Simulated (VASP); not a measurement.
Set up this calculation in VASP 6.6.1, as the native input.

```
Task                   : single point
Functional             : revPBE
Potentials or basis    : VASP PAW PBE potentials, release 64 (Ga_d, Sb, N)
Cutoff                 : 600 eV
k mesh                 : 8 × 8 × 15
Occupations            : gaussian, width 0.1 eV
Spin                   : no spin polarisation
Dipole correction      : no
Further INCAR settings : ALGO = Normal; EDIFF = 1e-06; NBANDS = 36
```

The structure of Ga3SbN2 lies in POSCAR:

```
Ga3SbN2
1.0
    5.9161349752      0.0000000000      0.0000000000
   -2.9580674876      5.1235231808      0.0000000000
    0.0000000000      0.0000000000      3.1876133491
Ga Sb N
3 1 2
Direct
    0.5000000000      0.0000000000      0.3021322709
    0.0000000000      0.5000000000      0.3021322709
    0.5000000000      0.5000000000      0.3021322709
    0.0000000000      0.0000000000      0.5145849912
    0.3333333333      0.6666666667     -0.0000293969
    0.6666666667      0.3333333333     -0.0000293969
```

These files were run (other wordings do the same):

INCAR

```
SYSTEM = Ga3SbN2
  PREC = Accurate
  ENCUT = 600
  EDIFF = 1E-6
  ISMEAR = 0
  SIGMA = 0.1
  LREAL = .False.
  LASPH = .True.
  NELM = 120
  ALGO = Normal
  ISIF = 2
  LWAVE = .False.
  LCHARG = .True.
  GGA = RE
  LELF = .True.
  LVHAR = .True.
  NBANDS = 36
  GGA_COMPAT = .False.
```

KPOINTS

```
regular mesh
0
Gamma
  8 8 15
  0 0 0
```

Potentials or basis: VASP PAW PBE potentials, release 64 (Ga_d, Sb, N).

Launch:

```sh
$ cat potpaw_PBE.64/Ga_d/POTCAR potpaw_PBE.64/Sb/POTCAR potpaw_PBE.64/N/POTCAR > POTCAR
$ mpirun -np 1 vasp_std > vasp.out
```

It gave:

```yaml
Pressure: 1.9 GPa
Largest_force: 0.123 eV/Å
Band_gap_on_the_k_mesh: zero (bands 27 and 28 overlap by 2.06 eV)
```

Caveat: the PAW data sets were made with another functional, which shifts forces and pressure a little; spin-orbit coupling is left out, which moves the levels of the heavy elements.

Run time: 6.5 min on 1 thread of Intel Xeon 8259CL, on a shared host, peak memory 0.45 GiB.
